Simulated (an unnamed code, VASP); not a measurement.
ZnS in VASP and in the unnamed code

File INCAR:

```
SYSTEM = ZnS
PREC = Accurate
ENCUT = 500
EDIFF = 1E-6
ISMEAR = -1
SIGMA = 0.08
LREAL = .FALSE.
LASPH = .TRUE.
NELM = 120
ALGO = Normal
ISIF = 2
LWAVE = .FALSE.
LCHARG = .FALSE.
NBANDS = 16
GGA_COMPAT = .FALSE.
```

File KPOINTS:

```
Automatic mesh
0
G
  16 16 16
  0 0 0
```

File POSCAR:

```
ZnS
1.0
    0.0000000000      2.2256894064      2.2256894064
    2.2256894064      0.0000000000      2.2256894064
    2.2256894064      2.2256894064      0.0000000000
Zn S
1 1
Direct
    0.0000000000      0.0000000000      0.0000000000
    0.5000000000      0.5000000000      0.5000000000
```

Input for the unnamed code:

```yaml
crystal:
  lattice:
    - [0.0, 2.2256894064, 2.2256894064]
    - [2.2256894064, 0.0, 2.2256894064]
    - [2.2256894064, 2.2256894064, 0.0]
  atoms:
    - { symbol: Zn, position: [0.0, 0.0, 0.0] }
    - { symbol: S, position: [0.5, 0.5, 0.5] }
kpoints:
  mp_grid: { grid: [16, 16, 16] }
scf:
  occupations: { method: fermi_dirac, width: 0.08 }
hamiltonian:
  xc: lda
  pseudopotentials: { kind: all_electron, datasets: crystal }
output:
  forces: true
  stress: true
  eigenvalues: true
```

Change from the starting cell: volume scaled by 0.72, crystal datasets.

Alike in both runs: task single point; functional LDA; k mesh 16 × 16 × 16; occupations fermi-dirac, width 0.08 eV; no spin polarisation.

```csv
,VASP,unnamed code
version,VASP 6.6.1,unnamed code
potentials or method,"VASP PAW LDA potentials, release 64 (Zn, S), cutoff 500 eV","all-electron PAW with datasets made for the crystal, scalar-relativistic"
```

The unnamed code gave:

- pressure (GPa): 73.6

Task: What did VASP give for the same quantities?

Result: Pressure (GPa): 74.9.

LDA's correlation is that of Perdew and Zunger in VASP and of Perdew and Wang (1992) in the unnamed code. Both programs put the cell under a high pressure, so it lies far from rest at this level. The unnamed code ran all-electron here, and VASP with PAW potentials.

Noted on VASP's run: the cell as given lies far from equilibrium.

Run times:

- unnamed code: 17 s of wall time on 1 thread of an Intel Xeon Platinum 8259CL (Skylake/Cascade Lake), started by `dft run input.yaml --threads 1 --pin off --max-ram 2048MiB --backend cpu --events-out ev --progress --plain --runs-dir out`.

Each time is that of a single run on a host shared with other jobs, which can slow it. A time includes anything else that the run computed. The unnamed code was a development build.
